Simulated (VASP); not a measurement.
CsBi: single point with r2SCAN

The system is CsBi.

```
CELL_PARAMETERS angstrom
0.00000 3.29810 3.29810
3.29810 0.00000 3.29810
3.29810 3.29810 0.00000
ATOMIC_POSITIONS crystal
Cs 0.00000 0.00000 0.00000
Bi 0.50000 0.50000 0.50000
```

* Program: VASP 6.6.1
* Task: single point
* Functional: r2SCAN
* Potentials or basis: VASP PAW PBE potentials, release 64 (Cs_sv, Bi_d)
* Cutoff: 550 eV
* k mesh: 5 × 5 × 5
* Occupations: tetrahedron
* Spin: non-collinear spin, zero start, spin-orbit coupling
* Starting moments: [[0.0, 0.0, 0.0], [0.0, 0.0, 0.0]] μB

The pressure is 14.9 GPa. The net moment is 0.00 μB per cell. The valence electrons inside the program's atomic spheres are Cs 6.69; Bi 12.93.

Moments on the atoms (μB; x, y, z):
```
Cs  0.00 0.00 0.00
Bi  0.00 0.00 0.00
```

Wall time 8.3 min on 1 thread of AMD EPYC (Zen 3) (shared host), peak memory 0.46 GiB.

Caveat: the cell stands under pressure; the PAW data sets were made with another functional, which shifts forces and pressure a little.
